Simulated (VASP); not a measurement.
# CuW18S36 (a cell with a defect) in VASP: single point with PBE

Aim: the single point of CuW18S36 (a cell with a defect) with PBE.

Program: VASP 6.6.1. These are calculated values, not measurements. Logs are shortened: lines on timing, memory, paths and dates and some standing lists are left out, and cuts for length are marked.

### 1 The cell of the first run

The cell holds a defect, 55 atoms: a = 9.381 Å, b = 9.381 Å, c = 12.165 Å, α = 90.00°, β = 90.00°, γ = 120.00°.

### 2 Single point, PBE, collinear spin

Input file INCAR:

```
SYSTEM = CuW18S36
PREC = Accurate ; ENCUT = 520
EDIFF = 1E-6 ; ISMEAR = -1
SIGMA = 0.01 ; LREAL = Auto
LASPH = .True. ; NELM = 200
ALGO = Normal ; ISIF = 2
LWAVE = .False. ; LCHARG = .False.
ISPIN = 2 ; MAGMOM = 0.01 0.01 0.06 0.04 0 0.01 0.01 0.02 0.17 0.04 0.01 0.05 0.03 0.02 0.06 0.01 0.01 0 0 0 0 0 0 0.01 0 0 0 0 0 0 0 0 0 0 0 0.01 0.01 0 0 0 0 0.01 0 0 0 0 0 0 0 0 0 0 0 0 0.02
LORBIT = 11 ; NUPDOWN = 1.0
LMAXMIX = 4 ; GGA = PE
NBANDS = 276 ; GGA_COMPAT = .False.
```

Input file KPOINTS:

```
regular mesh
0
Gamma
  1 1 1
  0 0 0
```

Input file POSCAR:

```
CuW18S36
1.0
    9.3812494600     -0.0000000900      0.0000000000
   -4.6906246600      8.1244004000      0.0000000000
    0.0000000000      0.0000000000     12.1647637100
W S Cu
18 36 1
Direct
    0.1117214774      0.2189627446      0.2538758724
    0.2227514299      0.1095107302      0.7467477558
    0.1116603963      0.5572515862      0.2538692961
    0.2180302723      0.4403542223      0.7429969225
    0.1128013560      0.8886559813      0.2525645441
    0.2227477237      0.7759030463      0.7467193130
    0.4441368573      0.2188324002      0.2539456642
    0.5555884889      0.1091343369      0.7466983508
    0.4463382090      0.5555211238      0.2528451085
    0.5583062837      0.4403806895      0.7429055932
    0.4441224852      0.8899507267      0.2540038651
    0.5582803874      0.7805537317      0.7428201826
    0.7794897099      0.2220074075      0.2525501582
    0.8895484239      0.1091286786      0.7467084620
    0.7827520213      0.5573031667      0.2539515829
    0.8895516470      0.4431023710      0.7467132298
    0.7828553245      0.8900330750      0.2540152915
    0.8891535967      0.7759057616      0.7466838006
    0.1099455099      0.2176367391      0.6165089745
    0.2237363204      0.1104981261      0.1237846485
    0.1118787233      0.2216029395      0.8749911839
    0.2233015258      0.1097575176      0.3825560538
    0.1099362394      0.5549645251      0.6164935200
    0.2114268933      0.4380095569      0.1255104527
    0.1118911570      0.5529452992      0.8749764692
    0.2244167502      0.4444846195      0.3805498496
    0.1115916096      0.8871459622      0.6183151748
    0.2237543314      0.7777668147      0.1238024869
    0.1115227163      0.8870802343      0.8759312761
    0.2232385755      0.7780072016      0.3825751253
    0.4436679995      0.2175992015      0.6164772435
    0.5562068301      0.1104102464      0.1242816577
    0.4457507936      0.2216716252      0.8749484374
    0.5580255718      0.1113500081      0.3822795174
    0.4447946119      0.5536857883      0.6158927685
    0.5638568276      0.4377980990      0.1256010422
    0.4448791750      0.5537634556      0.8623225449
    0.5571317240      0.4444283728      0.3805876637
    0.4436692511      0.8887709473      0.6164381963
    0.5640161102      0.7909754240      0.1257040446
    0.4457658294      0.8866943633      0.8748917162
    0.5571764530      0.7773468489      0.3806364933
    0.7782452654      0.2204719095      0.6181469019
    0.8911837297      0.1104752395      0.1242482827
    0.7782127914      0.2204406457      0.8758367408
    0.8903625190      0.1114554965      0.3822559246
    0.7810615957      0.5549658865      0.6164471566
    0.8911209065      0.4451966794      0.1242182780
    0.7769831563      0.5529348443      0.8749187616
    0.8902778614      0.4434099629      0.3822273996
    0.7810946703      0.8887860906      0.6164235639
    0.8909744606      0.7777611601      0.1238343823
    0.7769227159      0.8866718423      0.8748779059
    0.8917715967      0.7780875842      0.3826192691
    0.4475813712      0.5564383607      0.0339579140
```

Potentials or basis: VASP PAW PBE potentials, release 64 (W_sv, S, Cu).

Command:

```console
> cat potpaw_PBE.64/W_sv/POTCAR potpaw_PBE.64/S/POTCAR potpaw_PBE.64/Cu/POTCAR > POTCAR
> mpirun -np 1 vasp_gam > vasp.out
```

OUTCAR:

```text
SYSTEM = CuW18S36
   PREC = Accurate
   ENCUT = 520
   EDIFF = 1E-6
   ISMEAR = -1
   LREAL = Auto
   LASPH = .True.
   NELM = 200
   ISIF = 2
   ISPIN = 2
   LORBIT = 11
   NUPDOWN = 1.0
   GGA = PE

 ion  position               nearest neighbor table
   1  0.112  0.219  0.254-  24 2.37  22 2.38  46 2.38  44 2.39  20 2.39  26 2.39  17 3.09   5 3.10
                             7 3.12  13 3.13   9 3.15   3 3.17
   2  0.223  0.110  0.747-  27 2.39  33 2.39  21 2.39  19 2.39  31 2.39  29 2.39  14 3.12   8 3.12
                             4 3.13  10 3.13  18 3.13   6 3.13
   3  0.112  0.557  0.254-  24 2.37  30 2.38  50 2.38  48 2.39  28 2.39  26 2.39  15 3.09   5 3.10
                            11 3.12  13 3.13   9 3.15   1 3.17
   4  0.218  0.440  0.743-  37 2.35  19 2.38  23 2.38  25 2.40  21 2.40  35 2.41  16 3.09  14 3.09
                             6 3.13   2 3.13  12 3.19  10 3.19
   5  0.113  0.889  0.253-  52 2.39  28 2.39  20 2.39  22 2.39  30 2.39  54 2.39  17 3.10  11 3.10
                            15 3.10   7 3.10   3 3.10   1 3.10
   6  0.223  0.776  0.747-  27 2.39  41 2.39  25 2.39  23 2.39  39 2.39  29 2.39  16 3.12   8 3.12
                             4 3.13  12 3.13  18 3.13   2 3.13
   7  0.444  0.219  0.254-  36 2.37  22 2.38  34 2.38  32 2.39  20 2.39  38 2.39  11 3.09   5 3.10
                             1 3.12  13 3.13   9 3.15  15 3.18
   8  0.556  0.109  0.747-  41 2.39  33 2.39  31 2.39  39 2.39  43 2.39  45 2.40  10 3.10  12 3.10
                             2 3.12   6 3.12  14 3.13  16 3.13
   9  0.446  0.556  0.253-  26 2.38  38 2.38  42 2.38  24 2.46  36 2.46  40 2.46  55 2.66  17 3.15
                            15 3.15  11 3.15   3 3.15   1 3.15   7 3.15
  10  0.558  0.440  0.743-  37 2.35  31 2.38  47 2.38  49 2.40  33 2.40  35 2.40  16 3.10   8 3.10
                            18 3.13   2 3.13  12 3.19   4 3.19
  11  0.444  0.890  0.254-  40 2.37  30 2.38  34 2.38  32 2.39  28 2.39  42 2.39   7 3.09   5 3.10
                             3 3.12  13 3.13   9 3.15  17 3.18
  12  0.558  0.781  0.743-  37 2.35  39 2.38  51 2.38  53 2.40  41 2.40  35 2.40  14 3.10   8 3.10
                            18 3.13   6 3.13  10 3.19   4 3.19
  13  0.779  0.222  0.253-  50 2.39  44 2.39  48 2.39  32 2.39  46 2.39  34 2.39  17 3.13  15 3.13
                             3 3.13  11 3.13   1 3.13   7 3.13
  14  0.890  0.109  0.747-  53 2.39  21 2.39  19 2.39  51 2.39  43 2.39  45 2.40   4 3.09  12 3.10
                             2 3.12  18 3.12   8 3.13  16 3.13
  15  0.783  0.557  0.254-  36 2.37  54 2.38  50 2.38  48 2.39  52 2.39  38 2.39   3 3.09   5 3.10
                            17 3.12  13 3.13   9 3.15   7 3.18
  16  0.890  0.443  0.747-  49 2.39  25 2.39  23 2.39  47 2.39  43 2.39  45 2.40   4 3.09  10 3.10
                             6 3.12  18 3.12   8 3.13  14 3.13
  17  0.783  0.890  0.254-  40 2.37  54 2.38  46 2.38  44 2.39  52 2.39  42 2.39   1 3.09   5 3.10
                            15 3.12  13 3.13   9 3.15  11 3.18
  18  0.889  0.776  0.747-  27 2.39  53 2.39  49 2.39  47 2.39  51 2.39  29 2.39  16 3.12  14 3.12
[... 22 lines left out ...]
  40  0.564  0.791  0.126-  55 2.21  17 2.37  11 2.37   9 2.46
  41  0.446  0.887  0.875-   8 2.39   6 2.39  12 2.40
  42  0.557  0.777  0.381-   9 2.38  11 2.39  17 2.39
  43  0.778  0.220  0.618-  16 2.39   8 2.39  14 2.39
  44  0.891  0.110  0.124-   1 2.39  17 2.39  13 2.39
  45  0.778  0.220  0.876-   8 2.40  14 2.40  16 2.40
  46  0.890  0.111  0.382-  17 2.38   1 2.38  13 2.39
  47  0.781  0.555  0.616-  10 2.38  16 2.39  18 2.39
  48  0.891  0.445  0.124-   3 2.39  15 2.39  13 2.39
  49  0.777  0.553  0.875-  16 2.39  18 2.39  10 2.40
  50  0.890  0.443  0.382-  15 2.38   3 2.38  13 2.39
  51  0.781  0.889  0.616-  12 2.38  14 2.39  18 2.39
  52  0.891  0.778  0.124-   5 2.39  15 2.39  17 2.39
  53  0.777  0.887  0.875-  14 2.39  18 2.39  12 2.40
  54  0.892  0.778  0.383-  17 2.38  15 2.38   5 2.39
  55  0.448  0.556  0.034-  37 2.09  40 2.21  36 2.21  24 2.22   9 2.66

  LATTYP: Found a hexagonal cell.
 ALAT       =     9.3812494600
 C/A-ratio  =     1.2967103968

  Lattice vectors:

 A1 = (   9.3812494600,  -0.0000000900,   0.0000000000)
 A2 = (  -4.6906246600,   8.1244004000,   0.0000000000)
 A3 = (   0.0000000000,   0.0000000000,  12.1647637100)

Analysis of symmetry for initial positions (statically):
=====================================================================
 Subroutine PRICEL returns:
 Original cell was already a primitive cell.

 Routine SETGRP: Setting up the symmetry group for a
 hexagonal supercell.

 Subroutine GETGRP returns: Found  1 space group operations
 (whereof  1 operations were pure point group operations)
 out of a pool of 24 trial point group operations.

The static configuration has the point symmetry C_1 .

Analysis of symmetry for dynamics (positions and initial velocities):
=====================================================================
[... 212 lines left out ...]
   ISIF   =      2    stress and relaxation
   ISYM   =      2    0-nonsym 1-usesym 2-fastsym
   POTIM  = 0.5000    time-step for ionic-motion
   TEBEG  =    0.0;   TEEND  =   0.0 temperature during run
   PSTRESS=    0.0 pullay stress
   NELECT =     479.0000    total number of electrons
   NUPDOWN=       1.0000    fix difference up-down
   EMIN   =  10.00;   EMAX   =-10.00  energy-range for DOS
   EFERMI =   0.00;   METHOD = LEGACY
   ISMEAR =    -1;   SIGMA  =   0.01  broadening in eV -4-tet -1-fermi 0-gaus
   EFERMI_NEDOS =   21; number of points for ismear=-14 and -15
   IALGO  =     38    algorithm
   IMIX   =      4    mixing-type and parameters
     AMIX     =   0.40;   BMIX     =  1.00
     AMIX_MAG =   1.60;   BMIX_MAG =  1.00
  volume/ion in A,a.u.               =      16.86       113.76
  Fermi-wavevector in a.u.,A,eV,Ry     =   1.313615  2.482372 23.478002  1.725584
  Thomas-Fermi vector in A             =   2.443925
   LORBIT       =     11    0 simple, 1 ext, 2 COOP (PROOUT), +10 PAW based schemes
   GGA     = PE    functional components
   LHFCALC =     F    Hartree Fock is set to
   AEXX    =    0.0000 exact exchange contribution
   IVDW    =     0    specifies the selected vdW correction
   LEPSILON=     F    determine dielectric tensor
   LRPA    =     F    only Hartree local field effects (RPA)
 spin polarized calculation
  energy-cutoff  :      520.00
  volume of cell :      927.16
 maximum number of plane-waves:     12542
 NGX is ok and might be reduce to    70

 number of electron     478.9999992 magnetization       0.9999979

 Free energy of the ion-electron system (eV)
  ---------------------------------------------------
  ext. energy  EPLUGINS =         0.00000000
  ---------------------------------------------------
  free energy    TOTEN  =      -423.59915009 eV

  energy without entropy =     -423.58365735  energy(sigma->0) =     -423.59140372

 E-fermi :   8.4638     XC(G=0): -11.2292

 val. band max:        9.4276335946   @ k =   0.0000   0.0000   0.0000
 cond. band min:       9.4509747421   @ k =   0.0000   0.0000   0.0000
 fundamental gap:      0.0233411476
 Fermi energy:         9.4347505045

 spin component 1

 k-point     1 :       0.0000    0.0000    0.0000
  band No.  band energies     occupation
      1     -66.3743      1.00000
      2     -66.3600      1.00000
      3     -66.3600      1.00000
      4     -66.3578      1.00000
      5     -66.3567      1.00000
      6     -66.3564      1.00000
[... 243 lines left out ...]
    250       9.8628      0.00000
    251       9.8645      0.00000
 Fermi energy:         8.4638146773

 spin component 2

 k-point     1 :       0.0000    0.0000    0.0000
  band No.  band energies     occupation
      1     -66.3592      1.00000
      2     -66.3456      1.00000
      3     -66.3446      1.00000
      4     -66.3438      1.00000
      5     -66.3413      1.00000
      6     -66.3410      1.00000
[... 243 lines left out ...]
    250       9.8821      0.00000
    251       9.8839      0.00000
 [bands above 251 left out]

------------------------ aborting loop because EDIFF is reached ----------------------------------------

  FORCE on cell =-STRESS in cart. coord.  units (eV):
  Direction    XX          YY          ZZ          XY          YZ          ZX
  --------------------------------------------------------------------------------------
  -------------------------------------------------------------------------------------
  Total       65.4794879     65.4064399     46.8225001     -0.0032274      0.1384458      0.0838111
  in kB      113.1514642    113.0252341     80.9113604     -0.0055771      0.2392406      0.1448292
  external PRESSURE =     102.3626862 kB  Pullay stress =       0.0000000 kB

 VOLUME and BASIS-vectors are now :
 -----------------------------------------------------------------------------
  energy-cutoff  :      520.00
  volume of cell :      927.16
      direct lattice vectors                 reciprocal lattice vectors
     9.381249460 -0.000000090  0.000000000     0.106595610  0.061543003  0.000000000
    -4.690624660  8.124400400  0.000000000     0.000000001  0.123086007  0.000000000
     0.000000000  0.000000000 12.164763710     0.000000000  0.000000000  0.082204638

 POSITION                                       TOTAL-FORCE (eV/Angst)
 -----------------------------------------------------------------------------------
      0.02102      1.77894      3.08834         0.001669     -0.003846      0.003532
      1.57601      0.88971      9.08401         0.000491     -0.000376     -0.001242
     -1.56634      4.52733      3.08826        -0.002687      0.002887      0.006138
     -0.02014      3.57761      9.03838        -0.003948     -0.001250     -0.008612
     -3.11013      7.21980      3.07239         0.001986     -0.001243      0.002659
     -1.54982      6.30375      9.08366         0.000752      0.002401     -0.000279
[... 47 lines left out ...]
      4.71621      6.32150      4.65447         0.000605      0.001858      0.004060
      1.58883      4.52073      0.41309        -0.026586     -0.021228     -0.025268
 -----------------------------------------------------------------------------------
    total drift:                                0.001406      0.001462      0.013301

  FREE ENERGIE OF THE ION-ELECTRON SYSTEM (eV)
  ---------------------------------------------------
  free  energy   TOTEN  =      -423.5991500900 eV

  energy  without entropy=     -423.5836573519  energy(sigma->0) =     -423.59140372

 total charge

# of ion       s       p       d       tot
------------------------------------------
    1        2.323   6.344   3.458  12.125
    2        2.322   6.340   3.445  12.107
    3        2.323   6.344   3.458  12.125
    4        2.324   6.345   3.466  12.136
    5        2.325   6.341   3.462  12.128
    6        2.322   6.340   3.445  12.107
[... 47 lines left out ...]
   54        1.360   2.385   0.000   3.745
   55        0.444   0.516   9.266  10.225
--------------------------------------------------
tot         91.120 200.617  71.469 363.206

 magnetization (x)

# of ion       s       p       d       tot
------------------------------------------
    1        0.003  -0.000   0.021   0.023
    2        0.003   0.000   0.021   0.024
    3        0.003  -0.000   0.020   0.023
    4        0.003   0.000   0.044   0.047
    5        0.007   0.001   0.087   0.095
    6        0.003   0.000   0.021   0.024
[... 47 lines left out ...]
   54       -0.000  -0.002   0.000  -0.002
   55       -0.001  -0.000   0.005   0.004
--------------------------------------------------
tot          0.067  -0.047   0.818   0.838
```

Wall time 35 min (1 thread of Intel Xeon Platinum 8259CL at 2.50GHz (Skylake/Cascade Lake), shared host); peak memory 1.3 GiB.

What came out:

```yaml
Free_energy: -423.5992 eV
Pressure: 10.2 GPa
Largest_force: 0.042 eV/Å
Net_moment: 1.00 μB per cell
Site_moments: W +0.02, +0.05, +0.10, +0.03, +0.23, +0.12 (each value once); S -0.00, +0.00 (each value once); Cu +0.00 μB
Valence_electrons_inside_the_program's_atomic_spheres: W 12.12, 12.11, 12.14, 12.13, 12.10 (each value once); S 3.74, 3.75, 3.76, 3.80 (each value once); Cu 10.22
```

Forces on the atoms (eV/Å):
```
W    0.002 -0.004  0.004
W    0.000  0.000 -0.001
W   -0.003  0.003  0.006
W   -0.004 -0.001 -0.009
W    0.002 -0.001  0.003
W    0.001  0.002  0.000
W    0.001 -0.005  0.004
W    0.003  0.003 -0.001
W    0.001 -0.001  0.002
W    0.003 -0.002 -0.004
W   -0.003  0.000  0.005
W    0.000  0.006 -0.001
W   -0.002 -0.001  0.001
W   -0.002  0.001 -0.001
W    0.005  0.001  0.004
W   -0.001 -0.002 -0.002
W    0.004  0.001  0.003
W    0.001  0.000 -0.001
S   -0.001  0.002 -0.004
S   -0.001  0.000 -0.010
S    0.002  0.000  0.006
S   -0.001 -0.002  0.005
S   -0.003  0.000 -0.006
S   -0.015 -0.012 -0.003
S    0.003  0.003  0.008
S   -0.003 -0.001  0.007
S   -0.001  0.000 -0.005
S    0.001 -0.001 -0.007
S    0.002  0.003  0.008
S    0.001 -0.001  0.006
S   -0.001  0.003 -0.005
S    0.000 -0.001 -0.008
S    0.000  0.005  0.006
S    0.000 -0.003  0.005
S    0.002  0.000 -0.005
S    0.022 -0.018  0.007
S    0.002  0.005 -0.006
S    0.000  0.000  0.005
S   -0.001  0.003 -0.005
S    0.001  0.018 -0.002
S    0.000  0.001  0.009
S   -0.001  0.003  0.008
S    0.001  0.003 -0.005
S    0.001 -0.002 -0.006
S    0.002  0.002  0.006
S    0.003 -0.003  0.006
S   -0.002  0.001 -0.004
S    0.001  0.001 -0.008
S    0.000  0.003  0.008
S    0.002  0.000  0.005
S    0.000  0.003 -0.004
S   -0.001 -0.001 -0.009
S    0.003  0.002  0.007
S    0.001  0.002  0.004
Cu  -0.027 -0.021 -0.025
```

Stress tensor (GPa, compression positive):
```
11.32  0.00  0.01
 0.00 11.30  0.02
 0.01  0.02  8.09
```

Caveat: the k points lie up to 0.77 Å⁻¹ apart; spin-orbit coupling is left out, which moves the levels of the heavy elements; the total moment is fixed, so each spin has its own Fermi level and the state may be an excited one.
